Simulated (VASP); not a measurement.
Here is a VASP 6.6.1 calculation.

Contents of INCAR:

```
SYSTEM = Se
ALGO = Normal
EDIFF = 1E-7
EDIFFG = -0.004
ENCUT = 500
GGA = PS
GGA_COMPAT = .FALSE.
IBRION = 2
ISIF = 3
ISMEAR = 0
LASPH = .TRUE.
LCHARG = .FALSE.
LREAL = .FALSE.
LWAVE = .FALSE.
NELM = 120
NELMIN = 4
NSW = 70
PREC = Accurate
PSTRESS = 2500.0
SIGMA = 0.1
```

KPOINTS

```
k-points
0
G
  20 20 20
  0 0 0
```

File POSCAR:

```
Se
1.0
   -1.3494418680      1.3494418680      1.3494418680
    1.3494418680     -1.3494418680      1.3494418680
    1.3494418680      1.3494418680     -1.3494418680
Se
1
Direct
    0.0000000000      0.0000000000      0.0000000000
```

Potentials or basis: VASP PAW PBE potentials, release 64 (Se).

The run is started by

```console
$ cat potpaw_PBE.64/Se/POTCAR > POTCAR
$ mpirun -np 1 vasp_std > vasp.out
```

Predict the relaxed cell.

a = 2.342 Å, b = 2.342 Å, c = 2.342 Å, α = 109.47°, β = 109.47°, γ = 109.47°.

Estimate the space group after relaxing (to 0.1 Å).

Im-3m (No. 229).

What does it give for the relaxed volume?

9.89 Å³/atom.

Estimate the band gap on the k mesh.

zero (bands 3 and 4 overlap by 18.55 eV).

The path:
| step | energy change (eV) | largest force (eV/Å) | pressure (GPa) | volume (Å³) |
| --- | --- | --- | --- | --- |
| 1 | 0.0000 | 0.0000 | 255.29 | 9.83 |
| 2 | -0.6864 | 0.0000 | 215.09 | 10.30 |
| 3 | -0.0925 | 0.0000 | 249.95 | 9.89 |

Caveat: the cell is relaxed towards a set pressure, so the run minimises the enthalpy, not the energy; the PAW data sets were made with another functional, which shifts forces and pressure a little.

The PBEsol cell relaxation behind this took 34 s (wall time) on one MPI rank of Intel Xeon 8481C. The host was shared with other jobs, which can slow a run.
